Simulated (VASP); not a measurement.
# H2 in VASP: single point with PBE

Aim: the single point of H2 with PBE.

Program: VASP 6.6.1. These are calculated values, not measurements. Logs are shortened: lines on timing, memory, paths and dates and some standing lists are left out, and cuts for length are marked.

## Step 1: The cell of the first run

The cell holds a molecule in a box, 2 atoms: a = 10.000 Å, b = 10.500 Å, c = 11.000 Å, α = 90.00°, β = 90.00°, γ = 90.00°.

## Step 2: Single point, PBE

Contents of INCAR:

```
SYSTEM = H
ALGO = Normal ; EDIFF = 1E-6
ENCUT = 400 ; GGA = PE
GGA_COMPAT = .False. ; ISIF = 2
ISMEAR = 0 ; LASPH = .True.
LCHARG = .False. ; LREAL = .False.
LWAVE = .False. ; NBANDS = 8
NELM = 120 ; NELMDL = -8
PREC = Accurate ; SIGMA = 0.01
```

Contents of KPOINTS:

```
k-points
0
Gamma
  1 1 1
  0 0 0
```

Contents of POSCAR:

```
H
1.0
   10.0000000000      0.0000000000      0.0000000000
    0.0000000000     10.5000000000      0.0000000000
    0.0000000000      0.0000000000     11.0000000000
H
2
Direct
    0.5000000000      0.5000000000      0.4658978476
    0.5000000000      0.5000000000      0.5341021524
```

Potentials or basis: VASP PAW PBE potentials, release 64 (H).

On the command line:

```bash
$ cat potpaw_PBE.64/H/POTCAR > POTCAR
$ mpirun -np 1 vasp_gam > vasp.out
```

OUTCAR:

```text
SYSTEM = H
   EDIFF = 1E-6
   ENCUT = 400
   GGA = PE
   ISIF = 2
   ISMEAR = 0
   LASPH = .True.
   LREAL = .False.
   NELM = 120
   NELMDL = -8
   PREC = Accurate

 ion  position               nearest neighbor table
   1  0.500  0.500  0.466-   2 0.75
   2  0.500  0.500  0.534-   1 0.75

  LATTYP: Found a simple orthorhombic cell.
 ALAT       =    10.0000000000
 B/A-ratio  =     1.0500000000
 C/A-ratio  =     1.1000000000

  Lattice vectors:

 A1 = (  10.0000000000,   0.0000000000,   0.0000000000)
 A2 = (   0.0000000000,  10.5000000000,   0.0000000000)
 A3 = (   0.0000000000,   0.0000000000,  11.0000000000)

Analysis of symmetry for initial positions (statically):
=====================================================================
 Subroutine PRICEL returns:
 Original cell was already a primitive cell.

 Routine SETGRP: Setting up the symmetry group for a
 simple orthorhombic supercell.

 Subroutine GETGRP returns: Found  8 space group operations
 (whereof  8 operations were pure point group operations)
 out of a pool of  8 trial point group operations.

The static configuration has the point symmetry D_2h.

Analysis of symmetry for dynamics (positions and initial velocities):
=====================================================================
 Subroutine PRICEL returns:
 Original cell was already a primitive cell.

 Routine SETGRP: Setting up the symmetry group for a
 simple orthorhombic supercell.

 Subroutine GETGRP returns: Found  8 space group operations
 (whereof  8 operations were pure point group operations)
 out of a pool of  8 trial point group operations.

The dynamic configuration has the point symmetry D_2h.

 Subroutine INISYM returns: Found  8 space group operations
 (whereof  8 operations are pure point group operations),
 and found     1 'primitive' translations

----------------------------------------------------------------------------------------

                                     Primitive cell

  volume of cell :    1155.0000

  direct lattice vectors                    reciprocal lattice vectors
    10.000000000  0.000000000  0.000000000     0.100000000  0.000000000  0.000000000
     0.000000000 10.500000000  0.000000000     0.000000000  0.095238095  0.000000000
     0.000000000  0.000000000 11.000000000     0.000000000  0.000000000  0.090909091

  length of vectors
    10.000000000 10.500000000 11.000000000     0.100000000  0.095238095  0.090909091

  position of ions in fractional coordinates (direct lattice)
     0.500000000  0.500000000  0.465897848
     0.500000000  0.500000000  0.534102152

  ion indices of the primitive-cell ions
   primitive index   ion index
                 1           1
                 2           2

----------------------------------------------------------------------------------------

 KPOINTS: k-points

Automatic generation of k-mesh.
 Grid dimensions read from file:
 generate k-points for:    1    1    1

 Generating k-lattice:

  Cartesian coordinates                     Fractional coordinates (reciprocal lattice)
     0.100000000  0.000000000  0.000000000     1.000000000  0.000000000  0.000000000
     0.000000000  0.095238095  0.000000000     0.000000000  1.000000000  0.000000000
     0.000000000  0.000000000  0.090909091     0.000000000  0.000000000  1.000000000

  Length of vectors
     0.100000000  0.095238095  0.090909091

  Shift w.r.t. Gamma in fractional coordinates (k-lattice)
     0.000000000  0.000000000  0.000000000

 Subroutine IBZKPT returns following result:
 ===========================================

 Found      1 irreducible k-points:

 Following reciprocal coordinates:
            Coordinates               Weight
  0.000000  0.000000  0.000000      1.000000
   k-points           NKPTS =      1   k-points in BZ     NKDIM =      1   number of bands    NBANDS=      8
   number of dos      NEDOS =    301   number of ions     NIONS =      2
   total plane-waves  NPLWV = 352800
   dimension x,y,z NGX =    70 NGY =   70 NGZ =   72
   dimension x,y,z NGXF=   140 NGYF=  140 NGZF=  144
   ions per type =               2
   NGX,Y,Z   is equivalent  to a cutoff of  11.64, 11.08, 10.88 a.u.
   NGXF,Y,Z  is equivalent  to a cutoff of  23.27, 22.17, 21.76 a.u.
 SYSTEM =  H
   PREC   = accura    normal or accurate (medium, high low for compatibility)
   ISTART =      0    job   : 0-new  1-cont  2-samecut
   ICHARG =      2    charge: 1-file 2-atom 10-const
   ISPIN  =      1    spin polarized calculation?
   LNONCOLLINEAR =      F non collinear calculations
   LSORBIT =      F    spin-orbit coupling
   LASPH  =      T    aspherical Exc in radial PAW
   ENCUT  =  400.0 eV  29.40 Ry    5.42 a.u.  16.31 17.12 17.94*2*pi/ulx,y,z
   NELM   =    120;   NELMIN=  2; NELMDL= -8     # of ELM steps
   EDIFF  = 0.1E-05   stopping-criterion for ELM
   LREAL  =      F    real-space projection
   EDIFFG = 0.1E-04   stopping-criterion for IOM
   NSW    =      0    number of steps for IOM
   IBRION =     -1    ionic relax: 0-MD 1-quasi-New 2-CG
   NFREE  =      0    steps in history (QN), initial steepest desc. (CG)
   ISIF   =      2    stress and relaxation
   ISYM   =      2    0-nonsym 1-usesym 2-fastsym
   POTIM  = 0.5000    time-step for ionic-motion
   TEBEG  =    0.0;   TEEND  =   0.0 temperature during run
   PSTRESS=    0.0 pullay stress
   NELECT =       2.0000    total number of electrons
   NUPDOWN=      -1.0000    fix difference up-down
   EMIN   =  10.00;   EMAX   =-10.00  energy-range for DOS
   EFERMI =   0.00;   METHOD = LEGACY
   ISMEAR =     0;   SIGMA  =   0.01  broadening in eV -4-tet -1-fermi 0-gaus
   EFERMI_NEDOS =   21; number of points for ismear=-14 and -15
   IALGO  =     38    algorithm
   IMIX   =      4    mixing-type and parameters
     AMIX     =   0.40;   BMIX     =  1.00
     AMIX_MAG =   1.60;   BMIX_MAG =  1.00
  volume/ion in A,a.u.               =     577.50      3897.16
  Fermi-wavevector in a.u.,A,eV,Ry     =   0.196588  0.371498  0.525823  0.038647
  Thomas-Fermi vector in A             =   0.945437
   LORBIT       =      0    0 simple, 1 ext, 2 COOP (PROOUT), +10 PAW based schemes
   GGA     = PE    functional components
   LHFCALC =     F    Hartree Fock is set to
   AEXX    =    0.0000 exact exchange contribution
   IVDW    =     0    specifies the selected vdW correction
   LEPSILON=     F    determine dielectric tensor
   LRPA    =     F    only Hartree local field effects (RPA)
 non-spin polarized calculation
 Gauss-broadening in eV      SIGMA  =   0.01
  energy-cutoff  :      400.00
  volume of cell :     1155.00
 maximum number of plane-waves:     10477
 NGX is ok and might be reduce to    70

 number of electron       1.9999999 magnetization

 Free energy of the ion-electron system (eV)
  ---------------------------------------------------
  ext. energy  EPLUGINS =         0.00000000
  ---------------------------------------------------
  free energy    TOTEN  =        -6.76023150 eV

  energy without entropy =       -6.76023150  energy(sigma->0) =       -6.76023150

 E-fermi : -10.2346     XC(G=0):  -0.3310

 val. band max:      -10.3037050757   @ k =   0.0000   0.0000   0.0000
 cond. band min:      -0.1499228393   @ k =   0.0000   0.0000   0.0000
 fundamental gap:     10.1537822365
 Fermi energy:       -10.2345512560

 k-point     1 :       0.0000    0.0000    0.0000
  band No.  band energies     occupation
      1     -10.3037      2.00000
      2      -0.1499      0.00000
      3       0.3142      0.00000
      4       0.8852      0.00000
      5       0.9779      0.00000
      6       1.1220      0.00000
      7       1.2412      0.00000
      8       1.3843      0.00000

------------------------ aborting loop because EDIFF is reached ----------------------------------------

  FORCE on cell =-STRESS in cart. coord.  units (eV):
  Direction    XX          YY          ZZ          XY          YZ          ZX
  --------------------------------------------------------------------------------------
  -------------------------------------------------------------------------------------
  Total       -0.1191020     -0.1226073     -0.1447290      0.0000000      0.0000000      0.0000000
  in kB       -0.1652143     -0.1700767     -0.2007633      0.0000000      0.0000000      0.0000000
  external PRESSURE =      -0.1786848 kB  Pullay stress =       0.0000000 kB

 VOLUME and BASIS-vectors are now :
 -----------------------------------------------------------------------------
  energy-cutoff  :      400.00
  volume of cell :     1155.00
      direct lattice vectors                 reciprocal lattice vectors
    10.000000000  0.000000000  0.000000000     0.100000000  0.000000000  0.000000000
     0.000000000 10.500000000  0.000000000     0.000000000  0.095238095  0.000000000
     0.000000000  0.000000000 11.000000000     0.000000000  0.000000000  0.090909091

 POSITION                                       TOTAL-FORCE (eV/Angst)
 -----------------------------------------------------------------------------------
      5.00000      5.25000      5.12488         0.000000      0.000000     -0.013801
      5.00000      5.25000      5.87512         0.000000     -0.000000      0.013801
 -----------------------------------------------------------------------------------
    total drift:                                0.000000      0.000000      0.000000

  FREE ENERGIE OF THE ION-ELECTRON SYSTEM (eV)
  ---------------------------------------------------
  free  energy   TOTEN  =        -6.7602315001 eV

  energy  without entropy=       -6.7602315001  energy(sigma->0) =       -6.76023150
```

Wall time 39 s (1 thread of Intel Xeon 8481C, shared host); peak memory 0.63 GiB.

Results:

```
Free energy                     : -6.7602 eV
Largest force                   : 0.014 eV/Å
Gap between the frontier levels : 10.15 eV
```

Forces in eV/Å, atoms in the order of the input:
```
H    0.000  0.000 -0.014
H    0.000  0.000  0.014
```

Levels at points of the mesh, in eV from the valence-band top:
| k point | band 1 | band 2 | band 3 | band 4 | band 5 |
| --- | --- | --- | --- | --- | --- |
| (0.00, 0.00, 0.00) | 0.00 | 10.15 | 10.62 | 11.19 | 11.28 |
